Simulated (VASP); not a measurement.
# ZnSe (R3m) in VASP: single point with r2SCAN

Aim: the single point of ZnSe with r2SCAN.

Program: VASP 6.6.1. These are calculated values, not measurements. Logs are shortened: lines on timing, memory, paths and dates and some standing lists are left out, and cuts for length are marked.

## (1) The cell of the first run

The structure is trigonal, space group R3m (No. 160). The conventional cell has a = 3.946 Å, b = 3.946 Å, c = 9.906 Å, α = 90.00°, β = 90.00°, γ = 120.00°. Zn (site symmetry 3m) has 4 Se at 2.43 to 2.45 Å within 3.2 Å. Se (site symmetry 3m) has 4 Zn at 2.43 to 2.45 Å within 3.2 Å.

## (2) Single point, r2SCAN, non-collinear spin, zero start, spin-orbit coupling

POSCAR

```
ZnSe
1.0
    0.0461077681      2.8366011817      2.8366011817
    2.8366011817      0.0461077681      2.8366011817
    2.8366011817      2.8366011817      0.0461077681
Zn Se
1 1
Direct
    0.0014435497      0.0014435497      0.0014435497
    0.2485564503      0.2485564503      0.2485564503
```

INCAR.step1

```
PREC     = Accurate       # precision mode
ENCUT    = 550            # plane-wave cutoff, eV
ISMEAR   = 0              # smearing method
SIGMA    = 0.01           # smearing width, eV
LREAL    = F              # projectors in reciprocal space
LASPH    = T              # aspherical terms in the spheres
NELM     = 200            # most SCF steps
MAGMOM   = 0 0 0 0 0 0    # initial moments
LSORBIT  = T              # spin-orbit coupling
GGA_COMPAT= F            
NBANDS   = 30             # bands
GGA      = PE             # functional
ALGO     = Normal         # electronic algorithm
EDIFF    = 1E-5           # SCF threshold, eV
LWAVE    = T              # write WAVECAR
LCHARG   = F              # write CHGCAR
```

INCAR.step2

```
PREC     = Accurate       # precision mode
ENCUT    = 550            # plane-wave cutoff, eV
EDIFF    = 1E-6           # SCF threshold, eV
ISMEAR   = 0              # smearing method
SIGMA    = 0.01           # smearing width, eV
LREAL    = F              # projectors in reciprocal space
LASPH    = T              # aspherical terms in the spheres
NELM     = 200            # most SCF steps
ALGO     = Normal         # electronic algorithm
ISIF     = 2              # what is computed and relaxed
LWAVE    = F              # write WAVECAR
LCHARG   = F              # write CHGCAR
MAGMOM   = 0 0 0 0 0 0    # initial moments
LORBIT   = 11             # projections on sites
LSORBIT  = T              # spin-orbit coupling
GGA_COMPAT= F            
LORBMOM  = T            
METAGGA  = R2SCAN         # meta-GGA
LMIXTAU  = T            
NBANDS   = 30             # bands
ISTART   = 1
```

KPOINTS

```
regular mesh
0
Gamma
  9 9 9
```

Potentials or basis: VASP PAW PBE potentials, release 64 (Zn, Se).

Command:

```bash
$ cat potpaw_PBE.64/Zn/POTCAR potpaw_PBE.64/Se/POTCAR > POTCAR
$ cp INCAR.step1 INCAR
$ mpirun -np 1 vasp_ncl > vasp.out
$ cp INCAR.step2 INCAR
$ mpirun -np 1 vasp_ncl > vasp.out
```

OUTCAR:

```text
PREC = Accurate
   ENCUT = 550
   EDIFF = 1E-6
   ISMEAR = 0
   LREAL = F
   LASPH = T
   NELM = 200
   ISIF = 2
   LORBIT = 11
   LSORBIT = T
   METAGGA = R2SCAN
   ISTART = 1

 ion  position               nearest neighbor table
   1  0.001  0.001  0.001-   2 2.43   2 2.43   2 2.43   2 2.45
   2  0.249  0.249  0.249-   1 2.43   1 2.43   1 2.43   1 2.45

  LATTYP: Found a trigonal (rhomboedric) cell.
 ALAT       =     4.0118248285
 COS(alpha) =     0.5161863914

  Lattice vectors:

 A1 = (   0.0461077681,   2.8366011817,   2.8366011817)
 A2 = (   2.8366011817,   0.0461077681,   2.8366011817)
 A3 = (   2.8366011817,   2.8366011817,   0.0461077681)

Analysis of symmetry for initial positions (statically):
=====================================================================
 Subroutine PRICEL returns:
 Original cell was already a primitive cell.

 Routine SETGRP: Setting up the symmetry group for a
 trigonal (rhombohedral) supercell.

 Subroutine GETGRP returns: Found  6 space group operations
 (whereof  6 operations were pure point group operations)
 out of a pool of 12 trial point group operations.

The static configuration has the point symmetry C_3v.

Analysis of symmetry for dynamics (positions and initial velocities):
=====================================================================
 Subroutine PRICEL returns:
 Original cell was already a primitive cell.

 Routine SETGRP: Setting up the symmetry group for a
 trigonal (rhombohedral) supercell.

 Subroutine GETGRP returns: Found  6 space group operations
 (whereof  6 operations were pure point group operations)
 out of a pool of 12 trial point group operations.

The dynamic configuration has the point symmetry C_3v.

Analysis of structural, dynamic, and magnetic symmetry:
=====================================================================
 Subroutine PRICEL returns:
 Original cell was already a primitive cell.

 Routine SETGRP: Setting up the symmetry group for a
 trigonal (rhombohedral) supercell.

 Subroutine GETGRP returns: Found  6 space group operations
 (whereof  6 operations were pure point group operations)
 out of a pool of 12 trial point group operations.

The overall configuration has the point symmetry C_3v.

 Subroutine INISYM returns: Found  6 space group operations
 (whereof  6 operations are pure point group operations),
 and found     1 'primitive' translations

----------------------------------------------------------------------------------------

                                     Primitive cell

  volume of cell :      44.5354

  direct lattice vectors                    reciprocal lattice vectors
     0.046107768  2.836601182  2.836601182    -0.180624288  0.177735275  0.177735275
     2.836601182  0.046107768  2.836601182     0.177735275 -0.180624288  0.177735275
     2.836601182  2.836601182  0.046107768     0.177735275  0.177735275 -0.180624288

  length of vectors
     4.011824828  4.011824828  4.011824828     0.309523488  0.309523488  0.309523488

  position of ions in fractional coordinates (direct lattice)
     0.001443550  0.001443550  0.001443550
     0.248556450  0.248556450  0.248556450

  ion indices of the primitive-cell ions
   primitive index   ion index
                 1           1
                 2           2

----------------------------------------------------------------------------------------

 KPOINTS: regular mesh

Automatic generation of k-mesh.
 Grid dimensions read from file:
 generate k-points for:    9    9    9

 Generating k-lattice:

  Cartesian coordinates                     Fractional coordinates (reciprocal lattice)
    -0.020069365  0.019748364  0.019748364     0.111111111  0.000000000  0.000000000
     0.019748364 -0.020069365  0.019748364     0.000000000  0.111111111  0.000000000
     0.019748364  0.019748364 -0.020069365     0.000000000  0.000000000  0.111111111
[... 99 lines left out ...]

 number of electron      17.9999993 magnetization       0.0000000      0.0000000      0.0000000

 Free energy of the ion-electron system (eV)
  ---------------------------------------------------
  ext. energy  EPLUGINS =         0.00000000
  ---------------------------------------------------
  free energy    TOTEN  =       -24.92184902 eV

  energy without entropy =      -24.92184902  energy(sigma->0) =      -24.92184902

 E-fermi :   1.7813     XC(G=0): -10.0269

 val. band max:        1.6662933648   @ k =   0.0000   0.0000   0.0000
 cond. band min:       3.4382648524   @ k =   0.0000   0.0000   0.0000
 fundamental gap:      1.7719714876
 Fermi energy:         1.7812780846

 k-point     1 :       0.0000    0.0000    0.0000
  band No.  band energies     occupation
      1     -12.3709      1.00000
      2     -12.3709      1.00000
      3      -5.3981      1.00000
      4      -5.3981      1.00000
      5      -5.3898      1.00000
      6      -5.3898      1.00000
[... 781 lines left out ...]
     29      12.7715      0.00000
     30      12.7803      0.00000

 [... further k-points ...]

------------------------ aborting loop because EDIFF is reached ----------------------------------------

  FORCE on cell =-STRESS in cart. coord.  units (eV):
  Direction    XX          YY          ZZ          XY          YZ          ZX
  --------------------------------------------------------------------------------------
  -------------------------------------------------------------------------------------
  Total        0.4351535      0.4351535      0.4351535     -0.1925330     -0.1925330     -0.1925330
  in kB       15.6547952     15.6547952     15.6547952     -6.9264391     -6.9264391     -6.9264391
  external PRESSURE =      15.6547952 kB  Pullay stress =       0.0000000 kB

 VOLUME and BASIS-vectors are now :
 -----------------------------------------------------------------------------
  energy-cutoff  :      550.00
  volume of cell :       44.54
      direct lattice vectors                 reciprocal lattice vectors
     0.046107768  2.836601182  2.836601182    -0.180624288  0.177735275  0.177735275
     2.836601182  0.046107768  2.836601182     0.177735275 -0.180624288  0.177735275
     2.836601182  2.836601182  0.046107768     0.177735275  0.177735275 -0.180624288

 POSITION                                       TOTAL-FORCE (eV/Angst)
 -----------------------------------------------------------------------------------
      0.00826      0.00826      0.00826         0.001070      0.001070      0.001070
      1.42157      1.42157      1.42157        -0.001070     -0.001070     -0.001070
 -----------------------------------------------------------------------------------
    total drift:                                0.002491      0.002491      0.002491

  FREE ENERGIE OF THE ION-ELECTRON SYSTEM (eV)
  ---------------------------------------------------
  free  energy   TOTEN  =       -24.9218490192 eV

  energy  without entropy=      -24.9218490192  energy(sigma->0) =      -24.92184902

 orbital moment (x)

 # of ion     p       d       tot
 ----------------------------------------
  1        -0.000  -0.000  -0.000
  2        -0.000   0.000  -0.000
 ----------------------------------------
           -0.000  -0.000  -0.000

 orbital moment (y)

 # of ion     p       d       tot
 ----------------------------------------
  1        -0.000  -0.000  -0.000
  2         0.000  -0.000   0.000
 ----------------------------------------
           -0.000  -0.000  -0.000

 orbital moment (z)

 # of ion     p       d       tot
 ----------------------------------------
  1         0.000   0.000   0.000
  2        -0.000   0.000  -0.000
 ----------------------------------------
           -0.000   0.000  -0.000

 Spin-Orbit-Coupling matrix elements

 Ion:    1  E_soc:     -0.0083142
 l=   1
     0.0000000    -0.0004498    -0.0004498
    -0.0004498     0.0000000    -0.0004498
    -0.0004498    -0.0004498     0.0000000
 l=   2
     0.0000000    -0.0001909     0.0000000    -0.0001909    -0.0007450
    -0.0001909     0.0000000    -0.0005587    -0.0001909    -0.0001862
     0.0000000    -0.0005587     0.0000000    -0.0005587     0.0000000
    -0.0001909    -0.0001909    -0.0005587     0.0000000    -0.0001862
    -0.0007450    -0.0001862     0.0000000    -0.0001862     0.0000000
 l=   3
     0.0000000     0.0000000     0.0000000     0.0000000     0.0000000     0.0000000     0.0000000
     0.0000000     0.0000000     0.0000000     0.0000000     0.0000000     0.0000000     0.0000000
     0.0000000     0.0000000     0.0000000     0.0000000     0.0000000     0.0000000     0.0000000
     0.0000000     0.0000000     0.0000000     0.0000000     0.0000000     0.0000000     0.0000000
     0.0000000     0.0000000     0.0000000     0.0000000     0.0000000     0.0000000     0.0000000
     0.0000000     0.0000000     0.0000000     0.0000000     0.0000000     0.0000000     0.0000000
     0.0000000     0.0000000     0.0000000     0.0000000     0.0000000     0.0000000     0.0000000

 Ion:    2  E_soc:     -0.0344715
 l=   1
     0.0000000    -0.0057371    -0.0057371
    -0.0057371     0.0000000    -0.0057371
    -0.0057371    -0.0057371     0.0000000
 l=   2
     0.0000000    -0.0000039     0.0000000    -0.0000039    -0.0000042
    -0.0000039     0.0000000    -0.0000032    -0.0000039    -0.0000011
     0.0000000    -0.0000032     0.0000000    -0.0000032     0.0000000
    -0.0000039    -0.0000039    -0.0000032     0.0000000    -0.0000011
    -0.0000042    -0.0000011     0.0000000    -0.0000011     0.0000000
 l=   3
     0.0000000     0.0000000     0.0000000     0.0000000     0.0000000     0.0000000     0.0000000
     0.0000000     0.0000000     0.0000000     0.0000000     0.0000000     0.0000000     0.0000000
     0.0000000     0.0000000     0.0000000     0.0000000     0.0000000     0.0000000     0.0000000
     0.0000000     0.0000000     0.0000000     0.0000000     0.0000000     0.0000000     0.0000000
     0.0000000     0.0000000     0.0000000     0.0000000     0.0000000     0.0000000     0.0000000
     0.0000000     0.0000000     0.0000000     0.0000000     0.0000000     0.0000000     0.0000000
     0.0000000     0.0000000     0.0000000     0.0000000     0.0000000     0.0000000     0.0000000

 total charge

# of ion       s       p       d       tot
------------------------------------------
    1        0.517   0.460   9.805  10.782
    2        1.430   2.495   0.032   3.957
--------------------------------------------------
tot          1.947   2.955   9.837  14.739

 magnetization (x)

# of ion       s       p       d       tot
------------------------------------------
    1        0.000  -0.000   0.000  -0.000
    2        0.000   0.000  -0.000   0.000
--------------------------------------------------
tot          0.000  -0.000   0.000  -0.000

 magnetization (y)

# of ion       s       p       d       tot
------------------------------------------
    1        0.000   0.000   0.000   0.000
    2       -0.000   0.000   0.000  -0.000
--------------------------------------------------
tot         -0.000   0.000   0.000   0.000

 magnetization (z)

# of ion       s       p       d       tot
------------------------------------------
    1        0.000   0.000   0.000   0.000
    2        0.000   0.000   0.000   0.000
--------------------------------------------------
tot          0.000   0.000   0.000   0.000
```

Wall time 51 min (1 thread of Intel Xeon 8259CL, shared host); peak memory 0.61 GiB.

Results:

| Quantity | Value |
| --- | --- |
| Free energy | -24.9218 eV |
| Pressure | 1.6 GPa |
| Net moment | 0.00 μB per cell |
| Valence electrons inside the program's atomic spheres | Zn 10.78; Se 3.96 |

Moments on the atoms (μB; x, y, z):
```
Zn  0.00 0.00 0.00
Se  0.00 0.00 0.00
```

Caveat: the PAW data sets were made with another functional, which shifts forces and pressure a little.
